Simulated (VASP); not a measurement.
# C (Fd-3m) in VASP: a series of runs

The runs below take C through single point, with LDA.

Program: VASP 6.6.1. These are calculated values, not measurements. Logs are shortened: lines on timing, memory, paths and dates and some standing lists are left out, and cuts for length are marked.

## 1. The cell of the first run

Symmetry: Fd-3m, No. 227, cubic system. Conventional cell: a = 3.460 Å, b = 3.460 Å, c = 3.460 Å, α = 90.00°, β = 90.00°, γ = 90.00°. C (site symmetry -43m) has 4 C at 1.50 Å within 2.0 Å.

## 2. Single point, LDA (5.18 Å³/atom)

File INCAR:

```
PREC     = Accurate       # precision mode
ENCUT    = 600            # plane-wave cutoff, eV
EDIFF    = 1E-6           # SCF threshold, eV
ISMEAR   = 0              # smearing method
SIGMA    = 0.02           # smearing width, eV
LREAL    = F              # projectors in reciprocal space
LASPH    = T              # aspherical terms in the spheres
NELM     = 120            # most SCF steps
ALGO     = Normal         # electronic algorithm
ISIF     = 2              # what is computed and relaxed
LWAVE    = F              # write WAVECAR
LCHARG   = F              # write CHGCAR
NBANDS   = 11             # bands
GGA_COMPAT= F
```

File KPOINTS:

```
Automatic mesh
0
Gamma
  12 12 12
```

File POSCAR:

```
C
1.0
    0.0000000000      1.7298205495      1.7298205495
    1.7298205495      0.0000000000      1.7298205495
    1.7298205495      1.7298205495      0.0000000000
C
2
Direct
    0.0000000000      0.0000000000      0.0000000000
    0.2500000000      0.2500000000      0.2500000000
```

Potentials or basis: VASP PAW LDA potentials, release 64 (C).

Run with:

```
> cat potpaw_LDA.64/C/POTCAR > POTCAR
> mpirun -np 1 vasp_std > vasp.out
```

OUTCAR:

```text
PREC = Accurate
   ENCUT = 600
   EDIFF = 1E-6
   ISMEAR = 0
   LREAL = F
   LASPH = T
   NELM = 120
   ISIF = 2

 ion  position               nearest neighbor table
   1  0.000  0.000  0.000-   2 1.50   2 1.50   2 1.50   2 1.50
   2  0.250  0.250  0.250-   1 1.50   1 1.50   1 1.50   1 1.50

  LATTYP: Found a face centered cubic cell.
 ALAT       =     3.4596410990

  Lattice vectors:

 A1 = (   0.0000000000,   1.7298205495,   1.7298205495)
 A2 = (   1.7298205495,   0.0000000000,   1.7298205495)
 A3 = (   1.7298205495,   1.7298205495,   0.0000000000)

Analysis of symmetry for initial positions (statically):
=====================================================================
 Subroutine PRICEL returns:
 Original cell was already a primitive cell.

 Routine SETGRP: Setting up the symmetry group for a
 face centered cubic supercell.

 Subroutine GETGRP returns: Found 48 space group operations
 (whereof 24 operations were pure point group operations)
 out of a pool of 48 trial point group operations.

The static configuration has the point symmetry T_d .
 The point group associated with its full space group is O_h .

Analysis of symmetry for dynamics (positions and initial velocities):
=====================================================================
 Subroutine PRICEL returns:
 Original cell was already a primitive cell.

 Routine SETGRP: Setting up the symmetry group for a
 face centered cubic supercell.

 Subroutine GETGRP returns: Found 48 space group operations
 (whereof 24 operations were pure point group operations)
 out of a pool of 48 trial point group operations.

The dynamic configuration has the point symmetry T_d .
 The point group associated with its full space group is O_h .

 Subroutine INISYM returns: Found 48 space group operations
 (whereof 24 operations are pure point group operations),
 and found     1 'primitive' translations

----------------------------------------------------------------------------------------

                                     Primitive cell

  volume of cell :      10.3522

  direct lattice vectors                    reciprocal lattice vectors
     0.000000000  1.729820550  1.729820550    -0.289047324  0.289047324  0.289047324
     1.729820550  0.000000000  1.729820550     0.289047324 -0.289047324  0.289047324
     1.729820550  1.729820550  0.000000000     0.289047324  0.289047324 -0.289047324

  length of vectors
     2.446335682  2.446335682  2.446335682     0.500644650  0.500644650  0.500644650

  position of ions in fractional coordinates (direct lattice)
     0.000000000  0.000000000  0.000000000
     0.250000000  0.250000000  0.250000000

  ion indices of the primitive-cell ions
   primitive index   ion index
                 1           1
                 2           2

----------------------------------------------------------------------------------------

 KPOINTS: Automatic mesh

Automatic generation of k-mesh.
 Grid dimensions read from file:
 generate k-points for:   12   12   12

 Generating k-lattice:

  Cartesian coordinates                     Fractional coordinates (reciprocal lattice)
    -0.024087277  0.024087277  0.024087277     0.083333333  0.000000000  0.000000000
     0.024087277 -0.024087277  0.024087277     0.000000000  0.083333333  0.000000000
     0.024087277  0.024087277 -0.024087277     0.000000000  0.000000000  0.083333333

  Length of vectors
     0.041720388  0.041720388  0.041720388

  Shift w.r.t. Gamma in fractional coordinates (k-lattice)
     0.000000000  0.000000000  0.000000000

 Subroutine IBZKPT returns following result:
 ===========================================

 Found     72 irreducible k-points:

 Following reciprocal coordinates:
            Coordinates               Weight
  0.000000  0.000000  0.000000      1.000000
  0.083333  0.000000  0.000000      8.000000
  0.166667  0.000000  0.000000      8.000000
  0.250000  0.000000  0.000000      8.000000
  0.333333  0.000000  0.000000      8.000000
  0.416667  0.000000  0.000000      8.000000
[... 16 lines left out ...]
  0.500000  0.166667  0.000000     24.000000
 -0.416667  0.166667  0.000000     24.000000
 [... further k-points ...]
   k-points           NKPTS =     72   k-points in BZ     NKDIM =     72   number of bands    NBANDS=     11
   number of dos      NEDOS =    301   number of ions     NIONS =      2
   total plane-waves  NPLWV =   8000
   dimension x,y,z NGX =    20 NGY =   20 NGZ =   20
   dimension x,y,z NGXF=    40 NGYF=   40 NGZF=   40
   ions per type =               2
   NGX,Y,Z   is equivalent  to a cutoff of  13.59, 13.59, 13.59 a.u.
   NGXF,Y,Z  is equivalent  to a cutoff of  27.18, 27.18, 27.18 a.u.
 SYSTEM =  unknown system
   PREC   = accura    normal or accurate (medium, high low for compatibility)
   ISTART =      0    job   : 0-new  1-cont  2-samecut
   ICHARG =      2    charge: 1-file 2-atom 10-const
   ISPIN  =      1    spin polarized calculation?
   LNONCOLLINEAR =      F non collinear calculations
   LSORBIT =      F    spin-orbit coupling
   LASPH  =      T    aspherical Exc in radial PAW
   ENCUT  =  600.0 eV  44.10 Ry    6.64 a.u.   4.89  4.89  4.89*2*pi/ulx,y,z
   NELM   =    120;   NELMIN=  2; NELMDL= -5     # of ELM steps
   EDIFF  = 0.1E-05   stopping-criterion for ELM
   LREAL  =      F    real-space projection
   EDIFFG = 0.1E-04   stopping-criterion for IOM
   NSW    =      0    number of steps for IOM
   IBRION =     -1    ionic relax: 0-MD 1-quasi-New 2-CG
   NFREE  =      0    steps in history (QN), initial steepest desc. (CG)
   ISIF   =      2    stress and relaxation
   ISYM   =      2    0-nonsym 1-usesym 2-fastsym
   POTIM  = 0.5000    time-step for ionic-motion
   TEBEG  =    0.0;   TEEND  =   0.0 temperature during run
   PSTRESS=    0.0 pullay stress
   NELECT =       8.0000    total number of electrons
   NUPDOWN=      -1.0000    fix difference up-down
   EMIN   =  10.00;   EMAX   =-10.00  energy-range for DOS
   EFERMI =   0.00;   METHOD = LEGACY
   ISMEAR =     0;   SIGMA  =   0.02  broadening in eV -4-tet -1-fermi 0-gaus
   EFERMI_NEDOS =   21; number of points for ismear=-14 and -15
   IALGO  =     38    algorithm
   IMIX   =      4    mixing-type and parameters
     AMIX     =   0.40;   BMIX     =  1.00
     AMIX_MAG =   1.60;   BMIX_MAG =  1.00
  volume/ion in A,a.u.               =       5.18        34.93
  Fermi-wavevector in a.u.,A,eV,Ry     =   1.502313  2.838960 30.707595  2.256945
  Thomas-Fermi vector in A             =   2.613570
   LORBIT       =      0    0 simple, 1 ext, 2 COOP (PROOUT), +10 PAW based schemes
   GGA     = CA    functional components
   LHFCALC =     F    Hartree Fock is set to
   AEXX    =    0.0000 exact exchange contribution
   IVDW    =     0    specifies the selected vdW correction
   LEPSILON=     F    determine dielectric tensor
   LRPA    =     F    only Hartree local field effects (RPA)
 non-spin polarized calculation
 Gauss-broadening in eV      SIGMA  =   0.02
  energy-cutoff  :      600.00
  volume of cell :       10.35
 maximum number of plane-waves:       360
   NGX =  9   NGY =  9   NGZ =  9

 number of electron       8.0000000 magnetization

 Free energy of the ion-electron system (eV)
  ---------------------------------------------------
  ext. energy  EPLUGINS =         0.00000000
  ---------------------------------------------------
  free energy    TOTEN  =       -20.18067614 eV

  energy without entropy =      -20.18067614  energy(sigma->0) =      -20.18067614

 E-fermi :  11.3111     XC(G=0): -13.9472

 val. band max:       11.1063706180   @ k =   0.0000   0.0000   0.0000
 cond. band min:      15.4629777544   @ k =   0.3333   0.3333   0.0000
 fundamental gap:      4.3566071364
 Fermi energy:        11.3111390077

 k-point     1 :       0.0000    0.0000    0.0000
  band No.  band energies     occupation
      1     -11.4691      2.00000
      2      11.1064      2.00000
      3      11.1064      2.00000
      4      11.1064      2.00000
      5      16.9079      0.00000
      6      16.9079      0.00000
      7      16.9079      0.00000
      8      26.8103      0.00000
      9      31.3570      0.00000
     10      38.7867      0.00000
     11      38.7867      0.00000

 k-point     2 :       0.0833    0.0000    0.0000
  band No.  band energies     occupation
      1     -11.2650      2.00000
      2       9.7990      2.00000
      3      10.7504      2.00000
      4      10.7504      2.00000
      5      17.3730      0.00000
      6      17.3730      0.00000
      7      17.7389      0.00000
      8      26.8623      0.00000
      9      31.6730      0.00000
     10      36.3400      0.00000
     11      36.3400      0.00000

 k-point     3 :       0.1667    0.0000    0.0000
  band No.  band energies     occupation
      1     -10.6546      2.00000
      2       7.1212      2.00000
      3       9.9857      2.00000
      4       9.9857      2.00000
      5      18.3696      0.00000
      6      18.3696      0.00000
      7      19.0869      0.00000
      8      27.0042      0.00000
      9      32.3339      0.00000
     10      34.6220      0.00000
     11      34.6220      0.00000
[... 267 lines left out ...]
 k-point    23 :       0.5000    0.1667    0.0000
  band No.  band energies     occupation
      1      -5.2494      2.00000
      2      -1.6931      2.00000
      3       5.8219      2.00000
      4       6.7871      2.00000
      5      18.4813      0.00000
      6      22.3846      0.00000
      7      23.5988      0.00000
      8      26.1756      0.00000
      9      32.0916      0.00000
     10      36.4577      0.00000
     11      38.8575      0.00000

 k-point    24 :      -0.4167    0.1667    0.0000
  band No.  band energies     occupation
      1      -4.7196      2.00000
      2      -2.3149      2.00000
      3       5.2851      2.00000
      4       7.2038      2.00000
      5      18.9458      0.00000
      6      21.8531      0.00000
      7      23.6064      0.00000
      8      27.4597      0.00000
      9      31.3812      0.00000
     10      36.2269      0.00000
     11      37.1734      0.00000

 [... further k-points ...]

------------------------ aborting loop because EDIFF is reached ----------------------------------------

  FORCE on cell =-STRESS in cart. coord.  units (eV):
  Direction    XX          YY          ZZ          XY          YZ          ZX
  --------------------------------------------------------------------------------------
  -------------------------------------------------------------------------------------
  Total        2.1589032      2.1589032      2.1589032     -0.0000000     -0.0000000      0.0000000
  in kB      334.1262582    334.1262582    334.1262582     -0.0000000     -0.0000000      0.0000000
  external PRESSURE =     334.1262582 kB  Pullay stress =       0.0000000 kB

 VOLUME and BASIS-vectors are now :
 -----------------------------------------------------------------------------
  energy-cutoff  :      600.00
  volume of cell :       10.35
      direct lattice vectors                 reciprocal lattice vectors
     0.000000000  1.729820550  1.729820550    -0.289047324  0.289047324  0.289047324
     1.729820550  0.000000000  1.729820550     0.289047324 -0.289047324  0.289047324
     1.729820550  1.729820550  0.000000000     0.289047324  0.289047324 -0.289047324

 POSITION                                       TOTAL-FORCE (eV/Angst)
 -----------------------------------------------------------------------------------
      0.00000      0.00000      0.00000         0.000000      0.000000      0.000000
      0.86491      0.86491      0.86491        -0.000000     -0.000000     -0.000000
 -----------------------------------------------------------------------------------
    total drift:                                0.000000      0.000000      0.000000

  FREE ENERGIE OF THE ION-ELECTRON SYSTEM (eV)
  ---------------------------------------------------
  free  energy   TOTEN  =       -20.1806761399 eV

  energy  without entropy=      -20.1806761399  energy(sigma->0) =      -20.18067614
```

Wall time 7.7 s (1 thread of Intel Xeon 8481C, shared host); peak memory 0.11 GiB.

Results:

- Free energy: -20.1807 eV
- Pressure: 33.4 GPa
- Band gap on the k mesh: 4.36 eV (least direct gap 5.80 eV)

Caveat: the cell stands under pressure. A k mesh can miss the band edges.

(Part 1 of 2 ends here.)
